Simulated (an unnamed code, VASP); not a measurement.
**One calculation of C, two programs**

File INCAR:

```
SYSTEM = C
  PREC = Accurate
  ENCUT = 1300
  EDIFF = 1E-6
  ISMEAR = 0
  SIGMA = 0.05
  LREAL = .False.
  LASPH = .True.
  NELM = 120
  ALGO = Normal
  ISIF = 2
  LWAVE = .False.
  LCHARG = .False.
  GGA = CA
  NBANDS = 11
  GGA_COMPAT = .False.
```

The input KPOINTS:

```
Automatic mesh
0
Gamma
  12 12 12
  0 0 0
```

The input POSCAR:

```
C
1.0
    0.0000000000      2.0769870879      1.6730671760
    1.5472560559      0.0000000000      1.6730671760
    1.5472560559      2.0769870879      0.0000000000
C
2
Direct
    0.5000000000      0.5000000000      0.5000000000
    0.7500000000      0.7500000000      0.7500000000
```

Input for the unnamed code:

```yaml
crystal:
  lattice:
    - [0.0, 2.0769870879, 1.673067176]
    - [1.5472560559, 0.0, 1.673067176]
    - [1.5472560559, 2.0769870879, 0.0]
  atoms:
    - { symbol: C, position: [0.5, 0.5, 0.5] }
    - { symbol: C, position: [0.75, 0.75, 0.75] }
basis:
  ecutwfc: 520.0
kpoints:
  mp_grid: { grid: [12, 12, 12] }
hamiltonian:
  xc: lda
  pseudopotentials: { kind: paw, paw: { folder: soft_1 } }
scf:
  occupations: { method: gaussian, width: 0.05 }
output:
  forces: true
  stress: true
  eigenvalues: true
```

Change from the starting cell: strain +e along x and -e along y -0.1500, strain +e along z and -e/2 along x and y -0.0525.

Alike in both runs: task single point; functional LDA; k mesh 12 × 12 × 12; occupations gaussian, width 0.05 eV; no spin polarisation.

```csv
,VASP,unnamed code
version,VASP 6.6.1,unnamed code
potentials or method,"VASP PAW LDA potentials, release 64 (C_h)","scalar-relativistic, plane waves, PAW"
plane-wave cutoff (eV),1300,520
valence electrons in the cell,8,8
```

```csv
,VASP,unnamed code,unnamed code less VASP
gap on the k mesh at the Fermi level (eV),none,none,-
pressure (GPa),14.7,13.7,-1.05
"traceless stress, the component that is largest in VASP (GPa)",-201.02,-201.15,-0.128
```

The unnamed code warns that its potentials were made for another functional, while VASP's fit it. LDA's correlation is that of Perdew and Zunger in VASP and of Perdew and Wang (1992) in the unnamed code. A gap of «none» marks a metal or a gap that the smearing closes.

How long it took:

|  | unnamed code | VASP |
| --- | --- | --- |
| wall time | 1.9 s | not given |
| run on | 1 thread | 1 core |
| processor | Arm Neoverse V2 | Intel Xeon 6975P-C (Granite Rapids) |
| launch command | `dft run input.yaml --threads 1 --pin off --max-ram 2048MiB --backend cpu --events-out ev --progress --plain --runs-dir out` | `mpirun -np 1 vasp_std > vasp.out` |

Each time is that of a single run on a shared host, so it is rough. A run may also have computed things that aren't shown. The unnamed code was a development build.
